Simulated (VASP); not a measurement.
Write the native input for VASP 6.6.1 that does the following.

```
Task                   : single point
Functional             : PBE
Potentials or basis    : VASP PAW PBE potentials, release 64 (Pt, Se)
Cutoff                 : 500 eV
k mesh                 : 9 × 9 × 6
Occupations            : gaussian, width 0.05 eV
Spin                   : no spin polarisation
Dipole correction      : no
Further INCAR settings : ALGO = Normal; EDIFF = 1e-06; NBANDS = 18
```

The structure of PtSe2 lies in POSCAR:

```
PtSe2
1.0
    3.6608691600      0.0000000000      0.0000000000
   -1.8304345800      3.1704060820      0.0000000000
    0.0000000000      0.0000000000      4.9761868120
Pt Se
1 2
Direct
    0.0000000000      0.0000000000      0.0000000000
    0.3333333333      0.6666666667      0.2500000000
    0.6666666667      0.3333333333      0.7500000000
```

The input as run:

INCAR

```
PREC = Accurate
ENCUT = 500
EDIFF = 1E-6
ISMEAR = 0
SIGMA = 0.05
LREAL = F
LASPH = T
NELM = 120
ALGO = Normal
ISIF = 2
LWAVE = F
LCHARG = T
GGA = PE
LELF = T
LVHAR = T
NBANDS = 18
GGA_COMPAT = F
```

KPOINTS

```
regular mesh
0
Gamma
  9 9 6
```

Potentials or basis: VASP PAW PBE potentials, release 64 (Pt, Se).

Run with:

```bash
$ cat potpaw_PBE.64/Pt/POTCAR potpaw_PBE.64/Se/POTCAR > POTCAR
$ mpirun -np 1 vasp_std > vasp.out
```

It gave:

* Pressure: 15.8 GPa
* Largest force: 1.304 eV/Å
* Band gap on the k mesh: zero (bands 11 and 12 overlap by 0.39 eV)

Caveat: the cell stands under pressure; spin-orbit coupling is left out, which moves the levels of the heavy elements; forces of over 1 eV/Å act on the atoms, so gaps and moduli don't describe the material at rest.

Wall time 56 s on 1 thread of Intel Xeon 8481C (shared host), peak memory 0.21 GiB.
